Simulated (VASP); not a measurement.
Input of a VASP 6.6.1 run:

INCAR

```
SYSTEM = Be3SbP
PREC = Accurate
ENCUT = 600
EDIFF = 1E-6
ISMEAR = 0
SIGMA = 0.05
LREAL = .False.
LASPH = .True.
NELM = 120
ALGO = Normal
ISIF = 2
LWAVE = .False.
LCHARG = .False.
GGA = PE
NBANDS = 16
GGA_COMPAT = .False.
```

Contents of KPOINTS:

```
Automatic mesh
0
Gamma
  4 4 4
  0 0 0
```

File POSCAR:

```
Be3SbP
1.0
    5.1603133315      0.0000000000      0.0000000000
    0.0000000000      5.1603133315      0.0000000000
    0.0000000000      0.0000000000      5.1603133315
P Sb Be
1 1 3
Direct
    0.0000000000      0.0000000000      0.0000000000
    0.5000000000      0.5000000000      0.5000000000
    0.5000000000      0.5000000000      0.0000000000
    0.5000000000      0.0000000000      0.5000000000
    0.0000000000      0.5000000000      0.5000000000
```

Potentials or basis: VASP PAW PBE potentials, release 64 (P, Sb, Be).

Launch:

```bash
$ cat potpaw_PBE.64/P/POTCAR potpaw_PBE.64/Sb/POTCAR potpaw_PBE.64/Be/POTCAR > POTCAR
$ mpirun -np 1 vasp_std > vasp.out
```

Q: Estimate the pressure.

A: -9.3 GPa.

Q: Predict the band gap on the k mesh.

A: Zero (bands 8 and 9 overlap by 0.45 eV).

Caveat: the cell stands under tension; semilocal functionals underestimate gaps, and a narrow one can read as zero; spin-orbit coupling is left out, which moves the levels of the heavy elements.

Timing: the PBE single point behind this (5 atoms in its input) took 24 s (wall time) on one MPI rank of Intel Xeon 8481C. The host was shared with other jobs, which can slow a run.
